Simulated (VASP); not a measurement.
**MnO: single point with PBE**

MnO:

```
Mn O
1.0
    -2.11504   -2.11504    4.36557
    -4.36557   -2.11504    2.11504
    -2.11504   -4.36557    2.11504
Mn O
2 2
Cartesian
  0.0000 0.0000 0.0000
  -4.2978 -4.2978 4.2978
  2.2167 2.2167 2.2844
  -2.0812 -2.0812 6.5822
```

```
Program                : VASP 6.6.1
Task                   : single point
Functional             : PBE
Potentials or basis    : VASP PAW PBE potentials, release 64 (Mn_pv, O)
Cutoff                 : 520 eV
k mesh                 : 8 × 8 × 8
Occupations            : gaussian, width 0.05 eV
Spin                   : collinear spin, antiferromagnetic start
Starting moments       : [4.45, -4.45, 0.0, 0.0] μB
Dipole correction      : no
Further INCAR settings : ALGO = Normal; EDIFF = 1e-06; NBANDS = 31
```

```yaml
Pressure: 0.2 GPa
Band_gap_on_the_k_mesh: 0.88 eV
Net_moment: 0.00 μB per cell
Site_moments: Mn +4.32, -4.32; O +0.00 μB
Valence_electrons_inside_the_program's_atomic_spheres: Mn 11.36; O 4.98
```

Levels at points of the mesh, in eV from the valence-band top:
Spin up:
| k point | band 17 | band 18 | band 19 | band 20 | band 21 | band 22 |
| --- | --- | --- | --- | --- | --- | --- |
| (0.00, 0.00, 0.00) | -1.82 | -0.70 | -0.70 | 0.88 | 2.15 | 2.15 |
| (0.50, 0.00, 0.00) | -1.32 | -0.25 | -0.10 | 1.32 | 2.74 | 2.84 |
| (0.50, 0.50, 0.00) | -1.38 | -0.36 | -0.22 | 1.71 | 2.80 | 2.86 |
| (0.50, 0.50, 0.50) | -1.83 | 0.00 | 0.00 | 1.69 | 2.03 | 2.03 |
Spin down:
```csv
k point,band 15,band 16,band 17,band 18,band 19,band 20,band 21,band 22,band 23,band 24
"(0.00, 0.00, 0.00)",-2.15,-2.15,-1.82,-0.70,-0.70,0.88,2.15,2.15,2.26,3.61
"(0.50, 0.00, 0.00)",-2.24,-1.53,-1.32,-0.25,-0.10,1.32,2.74,2.84,3.32,3.45
"(0.50, 0.50, 0.00)",-2.76,-1.54,-1.38,-0.36,-0.22,1.71,2.80,2.86,3.70,3.72
"(0.50, 0.50, 0.50)",-2.08,-2.08,-1.83,0.00,0.00,1.69,2.03,2.03,3.27,3.27
```

Wall time 2.7 min on 1 thread of AMD EPYC 9R45 96-Core Processor (Zen 5), with other jobs on the host, peak memory 0.32 GiB.

A k mesh can miss the band edges. A hybrid or GW would open this gap; PBE tends to underestimate it.
